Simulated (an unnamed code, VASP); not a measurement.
Given: the input of a run of the unnamed code on MoS2.

input.yaml

```yaml
crystal:
  lattice:
    - [1.58, 0.9122134253, 6.15]
    - [-1.58, 0.9122134253, 6.15]
    - [0.0, -1.8244268506, 6.15]
  atoms:
    - { symbol: Mo, position: [0.0, 0.0, 0.0] }
    - { symbol: S, position: [0.417, 0.417, 0.417] }
    - { symbol: S, position: [0.25, 0.25, 0.25] }
hamiltonian:
  xc: revpbe
  pseudopotentials: { kind: paw }
  dispersion: d3bj
kpoints:
  mp_grid: { grid: [10, 10, 10] }
scf:
  occupations: { method: fermi_dirac, width: 0.05 }
output:
  forces: true
  stress: true
  eigenvalues: true
relax:
  f_tol: 0.01
  max_steps: 40
  cell: { stress_tol: 0.05 }
```

Potentials or basis: unnamed-code PAW.

Run with:

```bash
$ dft run input.yaml --threads 2 --pin off --max-ram 5632MiB --backend cpu --events-out ev --progress --plain --runs-dir out
```

Question: Translate it to VASP 6.6.1. Potentials there: VASP PAW PBE potentials, release 64 (Mo_sv, S).

Answer: As run (the cutoff follows the program's own potentials):

Contents of INCAR:

```
PREC     = Accurate       # precision mode
ENCUT    = 600            # plane-wave cutoff, eV
EDIFF    = 1E-7           # SCF threshold, eV
ISMEAR   = -1             # smearing method
SIGMA    = 0.05           # smearing width, eV
LREAL    = False          # projectors in reciprocal space
LASPH    = True           # aspherical terms in the spheres
NELM     = 100            # most SCF steps
ALGO     = Normal         # electronic algorithm
ISIF     = 3              # what is computed and relaxed
LWAVE    = False          # write WAVECAR
LCHARG   = False          # write CHGCAR
GGA      = RE             # functional
IVDW     = 12             # dispersion correction
IBRION   = 2              # ionic algorithm
NSW      = 60             # ionic steps
EDIFFG   = -0.01          # ionic threshold
```

Contents of KPOINTS:

```
regular mesh
0
Gamma
  10 10 10
```

The input POSCAR:

```
MoS2
1.0
    1.5800000000      0.9122134253      6.1500000000
   -1.5800000000      0.9122134253      6.1500000000
    0.0000000000     -1.8244268506      6.1500000000
Mo S
1 2
Direct
    0.0000000000      0.0000000000      0.0000000000
    0.4170000000      0.4170000000      0.4170000000
    0.2500000000      0.2500000000      0.2500000000
```

Potentials or basis: VASP PAW PBE potentials, release 64 (Mo_sv, S).

Launch:

```sh
$ cat potpaw_PBE.64/Mo_sv/POTCAR potpaw_PBE.64/S/POTCAR > POTCAR
$ mpirun -np 1 vasp_std > vasp.out
```

Both were run:

|  | VASP | unnamed code | unnamed code less VASP |
| --- | --- | --- | --- |
| gap on the k mesh at the Fermi level, each at its own relaxed structure (eV) | 0.62 | 0.59 | -0.021 |
| relaxed volume (Å³/atom) | 16.40 | 16.42 | +0.015 |
| relaxed length of the cell vector where the two differ most in proportion (Å) | 6.064 | 6.066 | +0.0017 |

VASP's potentials were made for PBE, not for revPBE.

Noted on the unnamed code's run: the plane-wave basis is chosen anew once the cell has moved, so the energies of steps on either side of that aren't comparable.

Time and hardware:

|  | unnamed code | VASP |
| --- | --- | --- |
| wall time | 69 s | not given |
| run on | 2 threads | 1 core |
| processor | Intel Xeon at 2.5 GHz (Skylake/Cascade Lake) | AMD EPYC 7R13 (Zen 3) |
| launch command | `dft run input.yaml --threads 2 --pin off --max-ram 5632MiB --backend cpu --events-out ev --progress --plain --runs-dir out` | `mpirun -np 1 vasp_std > vasp.out` |

Each run was timed once on a shared host, so it is rough. The unnamed code's time covers its whole relaxation, of 6 steps. The unnamed code was a development build. These times show the scale of the cost.
